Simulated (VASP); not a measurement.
Input of a VASP 6.6.1 run:

The input INCAR:

```
PREC = Accurate ; ENCUT = 520
EDIFF = 1E-8 ; ISMEAR = -1
SIGMA = 0.01 ; LREAL = F
LASPH = T ; NELM = 120
ALGO = Normal ; ISIF = 2
LWAVE = F ; LCHARG = F
LEFG = T ; NBANDS = 11
GGA_COMPAT = F
```

Contents of KPOINTS:

```
regular mesh
0
Gamma
  12 12 12
```

File POSCAR:

```
AlN
1.0
    0.0000000000      1.9977800000      1.9780000000
    1.9977800000      0.0000000000      1.9780000000
    1.9977800000      1.9977800000      0.0000000000
Al N
1 1
Direct
    0.0000000000      0.0000000000      0.0000000000
    0.5000000000      0.5000000000      0.5000000000
```

Potentials or basis: VASP PAW LDA potentials, release 64 (Al, N).

Launch:

```sh
$ cat potpaw_LDA.64/Al/POTCAR potpaw_LDA.64/N/POTCAR > POTCAR
$ mpirun -np 1 vasp_std > vasp.out
```

(1) Predict the band gap on the k mesh.

(2) What does it give for the pressure?

Answers

(1) 4.82 eV (least direct gap 6.42 eV).

(2) 7.0 GPa.

Caveat: the cell differs from its parent crystal (equal xx and yy strain of +1 %); the cell stands under pressure; without QUAD_EFG the Cq values of the log hold for a quadrupole moment of 1 mb, not for the nuclei.

Cost: the VASP run behind this (2 atoms in its input) took 24 s of wall time on one MPI rank of Intel Xeon Platinum 8259CL (Skylake/Cascade Lake). The host was shared with other jobs.
